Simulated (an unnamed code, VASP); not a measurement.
## One calculation of CaF2, two programs

```
CELL_PARAMETERS angstrom
0.00000 2.73125 2.73125
2.73125 0.00000 2.73125
2.73125 2.73125 0.00000
ATOMIC_POSITIONS crystal
Ca 0.91384 0.06626 0.95148
F 0.25000 0.25000 0.25000
F 0.75000 0.75000 0.75000
```

Change from the starting cell: one atom moved.

Alike in both runs: task single point; functional PBE; k mesh 8 × 8 × 8; occupations gaussian, width 0.02 eV; no spin polarisation.

|  | VASP | unnamed code |
| --- | --- | --- |
| version | VASP 6.6.1 | unnamed code |
| potentials or method | VASP PAW PBE potentials, release 64 (Ca_sv, F), cutoff 520 eV | scalar-relativistic, plane waves, PAW |
| valence electrons in the cell | 24 | 24 |

The unnamed code gave:

```
gap on the k mesh at the Fermi level (eV)                     : 7.13
least direct gap on the mesh (eV)                             : 7.52
pressure (GPa)                                                : 7.8
traceless stress, the component that is largest in VASP (GPa) : -2.42
rms of the force components (eV/Å)                            : 0.756
```

Question: Which values does VASP return?

Answer: gap on the k mesh at the Fermi level (eV): 7.11; least direct gap on the mesh (eV): 7.50; pressure (GPa): 8.3; traceless stress, the component that is largest in VASP (GPa): -2.63; rms of the force components (eV/Å): 0.795.

Atom by atom the forces differ by 0.039 eV/Å (rms over components).

Cost of the runs:

|  | VASP | unnamed code |
| --- | --- | --- |
| wall time | not given | 24 s |
| run on | 1 core | 1 thread |
| processor | Intel Xeon Platinum 8488C (Sapphire Rapids) | not recorded |
| launch command | `mpirun -np 1 vasp_std > vasp.out` | `dft run input.yaml --threads 1 --pin off --max-ram 1331MiB --backend cpu --events-out ev --progress --plain --runs-dir out` |

Each time is that of a single run on a shared host, so it is rough. A run may also have computed things that aren't shown. The unnamed code was a development build. These times show the scale of the cost.
